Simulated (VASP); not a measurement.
A run of VASP 6.6.1:

Contents of INCAR:

```
SYSTEM = Mg
ALGO = Normal
EDIFF = 1E-8
ENCUT = 520
GGA = CA
ISIF = 2
ISMEAR = -1
LASPH = .TRUE.
LCHARG = .FALSE.
LEFG = .TRUE.
LREAL = .FALSE.
LWAVE = .FALSE.
NBANDS = 9
NELM = 80
PREC = Accurate
SIGMA = 0.08
```

The input KPOINTS:

```
k-points
0
G
  9 9 9
  0 0 0
```

POSCAR

```
Mg
1.0
    0.0000000000      3.4275338026      3.4275338026
    3.4275338026      0.0000000000      3.4275338026
    3.4275338026      3.4275338026      0.0000000000
Mg
2
Direct
    0.0000000000      0.0000000000      0.0000000000
    0.2500000000      0.2500000000      0.2500000000
```

Potentials or basis: VASP PAW LDA potentials, release 64 (Mg).

Run with:

```bash
$ cat potpaw_LDA.64/Mg/POTCAR > POTCAR
$ mpirun -np 1 vasp_std > vasp.out
```

Hardware: 1 thread of AMD EPYC 7R13 Processor (Zen 3) (shared host).

Problem. Estimate the wall time of this run.

Solution. It took 18 s on 1 thread of AMD EPYC 7R13 Processor (Zen 3) (shared host), peak memory 0.14 GiB. Counts: scf iterations 10, k points 35.
